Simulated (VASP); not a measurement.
Wanted: the native input for a VASP 6.6.1 run.

```yaml
Task: single point
Functional: PBE
Potentials_or_basis: VASP PAW PBE potentials, release 64 (Tb_3, Pb_d, F), 4f in core
Cutoff: 600 eV
k_mesh: 4 × 4 × 4
Occupations: gaussian, width 0.1 eV
Spin: no spin polarisation
Dipole_correction: no
Further_INCAR_settings: ALGO = Normal; EDIFF = 1e-06; NBANDS = 28
```

The structure of Tb2PbF lies in POSCAR:

```
Tb2PbF
1.0
    4.4521108626      0.0000000000      0.0000000000
    0.0000000000      4.4521108626      0.0000000000
    0.0000000000      0.0000000000      5.9501354899
Tb Pb F
2 1 1
Direct
    0.5000000000      0.5000000000      0.0000000000
    0.0000000000      0.0000000000      0.0000000000
    0.5000000000      0.5000000000      0.5000000000
    0.0000000000      0.0000000000      0.5000000000
```

The cell was generated, and may not be a known phase.

These files were run (other wordings do the same):

INCAR

```
PREC     = Accurate       # precision mode
ENCUT    = 600            # plane-wave cutoff, eV
EDIFF    = 1E-6           # SCF threshold, eV
ISMEAR   = 0              # smearing method
SIGMA    = 0.1            # smearing width, eV
LREAL    = False          # projectors in reciprocal space
LASPH    = True           # aspherical terms in the spheres
NELM     = 200            # most SCF steps
ALGO     = Normal         # electronic algorithm
ISIF     = 2              # what is computed and relaxed
LWAVE    = False          # write WAVECAR
LCHARG   = True           # write CHGCAR
GGA      = PE             # functional
LELF     = True           # ELF
LVHAR    = True         
NBANDS   = 28             # bands
GGA_COMPAT= False        
LMAXMIX  = 6              # l up to which the mixer works
```

KPOINTS

```
regular mesh
0
Gamma
  4 4 4
```

Potentials or basis: VASP PAW PBE potentials, release 64 (Tb_3, Pb_d, F), 4f in core.

Run with:

```sh
$ cat potpaw_PBE.64/Tb_3/POTCAR potpaw_PBE.64/Pb_d/POTCAR potpaw_PBE.64/F/POTCAR > POTCAR
$ mpirun -np 1 vasp_std > vasp.out
```

It gave:

```yaml
Pressure: -0.1 GPa
Band_gap_on_the_k_mesh: zero (an odd number of electrons rules out a gap without spin polarisation)
```

Caveat: spin-orbit coupling is left out, which moves the levels of the heavy elements; the 4f electrons are frozen in the core, so they carry no moment and show no levels; the run has no spin polarisation.

Wall time 25 s on 1 thread of Intel(R) Xeon(R) 6975P-C (Granite Rapids), on a shared host, peak memory 0.27 GiB.
